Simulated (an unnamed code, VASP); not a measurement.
## Two plane-wave programs on AlBSb2

File INCAR:

```
SYSTEM = AlBSb2
  PREC = Accurate
  ENCUT = 520
  EDIFF = 1E-7
  ISMEAR = -1
  SIGMA = 0.02
  LREAL = .FALSE.
  LASPH = .TRUE.
  NELM = 80
  ALGO = Normal
  ISIF = 2
  LWAVE = .FALSE.
  LCHARG = .FALSE.
  GGA = PE
  NBANDS = 16
```

File KPOINTS:

```
Automatic mesh
0
G
  6 6 4
  0 0 0
```

The input POSCAR:

```
AlBSb2
1.0
    3.9868469326      0.0000000000      0.0000000000
    0.0000000000      3.9868469326      0.0000000000
    0.0000000000      0.0000000000      5.8552899630
B Sb Al
1 2 1
Direct
    0.0000000000      0.0000000000      0.0000000000
    0.0000000000      0.5000000000      0.2134788472
    0.5000000000      0.0000000000      0.7865211528
    0.5000000000      0.5000000000      0.5000000000
```

Input for the unnamed code:

```yaml
crystal:
  lattice:
    - [3.9868469326, 0.0, 0.0]
    - [0.0, 3.9868469326, 0.0]
    - [0.0, 0.0, 5.855289963]
  atoms:
    - { symbol: B, position: [0.0, 0.0, 0.0] }
    - { symbol: Sb, position: [0.0, 0.5, 0.2134788472] }
    - { symbol: Al, position: [0.5, 0.5, 0.5] }
    - { symbol: Sb, position: [0.5, 0.0, 0.7865211528] }
kpoints:
  mp_grid: { grid: [6, 6, 4] }
hamiltonian:
  xc: pbe
scf:
  occupations: { method: fermi_dirac, width: 0.02 }
  n_extra_bands: 5
output:
  forces: true
  stress: true
  eigenvalues: true
```

Alike in both runs: task single point; functional PBE; k mesh 6 × 6 × 4; occupations fermi-dirac, width 0.02 eV; no spin polarisation.

|  | VASP | unnamed code |
| --- | --- | --- |
| version | VASP 6.6.1 | unnamed code |
| potentials or method | VASP PAW PBE potentials, release 64 (B, Sb, Al) | plane waves, PAW |
| plane-wave cutoff (eV) | 520 | 420 |
| valence electrons in the cell | 16 | 36 |

The unnamed code gave:

| Quantity | Value |
| --- | --- |
| pressure (GPa) | 2.1 |
| rms of the force components (eV/Å) | 0.012 |

**Question.** Which values does VASP return?

**Answer.** Pressure (GPa): 2.4; rms of the force components (eV/Å): 0.013.

With one functional, cell and mesh, what is left measures potentials, basis and numerics. VASP's potentials hold 16 valence electrons a cell and the unnamed code's 36, so a difference there can come from the potentials and not from the codes.

Spin-orbit coupling is off throughout.

Time and hardware:

|  | unnamed code | VASP |
| --- | --- | --- |
| wall time | 3.4 s | not given |
| run on | 2 threads | 1 core |
| processor | Arm Neoverse V1 | AMD EPYC 9R45 (Zen 5) |
| launch command | `dft run input.yaml --threads 2 --pin off --max-ram 2764MiB --backend cpu --events-out ev --progress --plain --runs-dir out` | `mpirun -np 1 vasp_std > vasp.out` |

Each run was timed once on a host shared with other jobs, which can slow it. A run may also have computed things that aren't shown. The unnamed code was a development build.
